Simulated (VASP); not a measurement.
# SbAs in VASP: further runs, part 2 of 2

VASP 6.6.1.

## (3) Single point, PBE+D3(BJ)

Input file INCAR:

```
PREC = Accurate ; ENCUT = 400
EDIFF = 1E-6 ; ISMEAR = 0
SIGMA = 0.02 ; LREAL = F
LASPH = T ; NELM = 120
ALGO = Normal ; ISIF = 2
LWAVE = F ; LCHARG = F
LDIPOL = T ; IDIPOL = 3
DIPOL = 0.5 0.5 0.500 ; GGA = PE
IVDW = 12 ; NBANDS = 12
GGA_COMPAT = F ; NELMDL = -8
```

Input file KPOINTS:

```
Automatic mesh
0
Gamma
  9 9 1
```

Input file POSCAR:

```
SbAs
1.0
    3.8920000000      0.0000000000      0.0000000000
   -1.9460000000      3.3705708715      0.0000000000
    0.0000000000      0.0000000000     28.0000000000
As Sb
1 1
Direct
    0.3333333333      0.6666666667      0.5058214286
    0.6666666667      0.3333333333      0.4941785714
```

Potentials or basis: VASP PAW PBE potentials, release 64 (As, Sb).

The run is started by

```console
$ cat potpaw_PBE.64/As/POTCAR potpaw_PBE.64/Sb/POTCAR > POTCAR
$ mpirun -np 1 vasp_std > vasp.out
```

OUTCAR:

```text
PREC = Accurate
   ENCUT = 400
   EDIFF = 1E-6
   ISMEAR = 0
   LREAL = F
   LASPH = T
   NELM = 120
   ISIF = 2
   GGA = PE
   IVDW = 12
   NELMDL = -8
 IVDW          = 12

 ion  position               nearest neighbor table
   1  0.333  0.667  0.506-   2 2.27   2 2.27   2 2.27
   2  0.667  0.333  0.494-   1 2.27   1 2.27   1 2.27

  LATTYP: Found a hexagonal cell.
 ALAT       =     3.8920000000
 C/A-ratio  =     7.1942446043

  Lattice vectors:

 A1 = (   3.8920000000,   0.0000000000,   0.0000000000)
[... 359 lines left out ...]

 Edisp (eV)   -0.45293

 E8    (eV) :    -0.2168

  FORCE on cell =-STRESS in cart. coord.  units (eV):
  Direction    XX          YY          ZZ          XY          YZ          ZX
  --------------------------------------------------------------------------------------
  -------------------------------------------------------------------------------------
  Total      19.82120    19.82120     0.94693     0.00000     0.00000     0.00000
  in kB      86.45821    86.45821     4.13043     0.00000     0.00000     0.00000
  external pressure =       59.02 kB  Pullay stress =        0.00 kB

 VOLUME and BASIS-vectors are now :
 -----------------------------------------------------------------------------
  energy-cutoff  :      400.00
  volume of cell :      367.31
      direct lattice vectors                 reciprocal lattice vectors
     3.892000000  0.000000000  0.000000000     0.256937307  0.148342824  0.000000000
    -1.946000000  3.370570872  0.000000000     0.000000000  0.296685647  0.000000000
     0.000000000  0.000000000 28.000000000     0.000000000  0.000000000  0.035714286

 POSITION                                       TOTAL-FORCE (eV/Angst)
 -----------------------------------------------------------------------------------
     -0.00000      2.24705     14.16300         0.000000     -0.000000      2.927542
      1.94600      1.12352     13.83700        -0.000000      0.000000     -2.927542
 -----------------------------------------------------------------------------------
    total drift:                               -0.000000     -0.000000     -0.000166

  FREE ENERGIE OF THE ION-ELECTRON SYSTEM (eV)
  ---------------------------------------------------
  free  energy   TOTEN  =        -4.9599742303 eV

  energy  without entropy=       -4.9599671916  energy(sigma->0) =       -4.95997071

 vacuum level on the upper side and lower side of the slab         1.524         1.444
```

It took 37 s on 1 thread of Intel Xeon 6975P-C (Granite Rapids), shared host; peak memory 0.4 GiB.

Results:

```yaml
Free_energy: -4.9600 eV
Largest_force: 2.928 eV/Å
Band_gap_on_the_k_mesh: zero (bands 5 and 6 overlap by 0.77 eV)
Dispersion_energy_per_atom: -0.226 eV
```

Forces on the atoms (eV/Å):
```
As   0.000  0.000  2.928
Sb   0.000  0.000 -2.928
```

Caveat: spin-orbit coupling is left out, which moves the levels of the heavy elements.

## (4) Single point, PBE+D3(BJ)

Input file INCAR:

```
SYSTEM = SbAs
PREC = Accurate
ENCUT = 400
EDIFF = 1E-6
ISMEAR = 0
SIGMA = 0.02
LREAL = .False.
LASPH = .True.
NELM = 120
ALGO = Normal
ISIF = 2
LWAVE = .False.
LCHARG = .False.
LDIPOL = .True.
IDIPOL = 3
DIPOL = 0.5 0.5 0.500
GGA = PE
IVDW = 12
NBANDS = 12
GGA_COMPAT = .False.
NELMDL = -8
```

Input file KPOINTS:

```
Automatic mesh
0
Gamma
  9 9 1
  0 0 0
```

Input file POSCAR:

```
SbAs
1.0
    3.8920000000      0.0000000000      0.0000000000
   -1.9460000000      3.3705708715      0.0000000000
    0.0000000000      0.0000000000     28.0000000000
As Sb
1 1
Direct
    0.3333333333      0.6666666667      0.5174464286
    0.6666666667      0.3333333333      0.4825535714
```

The run is started by

```console
$ cat potpaw_PBE.64/As/POTCAR potpaw_PBE.64/Sb/POTCAR > POTCAR
$ mpirun -np 1 vasp_std > vasp.out
```

Run time: 37 s. Hardware: 1 thread of Intel Xeon 6975P-C (Granite Rapids), shared host; peak memory 0.39 GiB.

Results (log left out):

```yaml
Free_energy: -7.6797 eV
Largest_force: 4.524 eV/Å
Band_gap_on_the_k_mesh: zero (bands 5 and 6 overlap by 0.01 eV)
Dispersion_energy_per_atom: -0.223 eV
```

Forces in eV/Å, atoms in the order of the input:
```
As   0.000  0.000  4.524
Sb   0.000  0.000 -4.524
```

Levels at points of the mesh, in eV from the Fermi level:
```tsv
k point	band 2	band 3	band 4	band 5	band 6	band 7	band 8	band 9
(0.00, 0.00, 0.00)	-6.27	-2.60	-2.60	-0.88	0.17	1.95	1.95	3.94
```

Caveat: spin-orbit coupling is left out, which moves the levels of the heavy elements.

## (5) Overview

```tsv
cell	gap on the mesh (eV)	largest force (eV/Å)
as given, atomic positions A	none	3.08
as given, atomic positions B	none	2.93
as given, atomic positions C	none	4.52
```

Alike in all rows: task single point; level PBE+D3(BJ); potentials or basis VASP PAW PBE potentials, release 64 (As, Sb); no spin polarisation; k mesh 9 × 9 × 1; cutoff (eV) 400; smearing gaussian 0.02 eV.

Caveats: spin-orbit coupling is left out, which moves the levels of the heavy elements.

Total energies depend on the potentials used, so only differences within one code and one set of settings carry meaning.
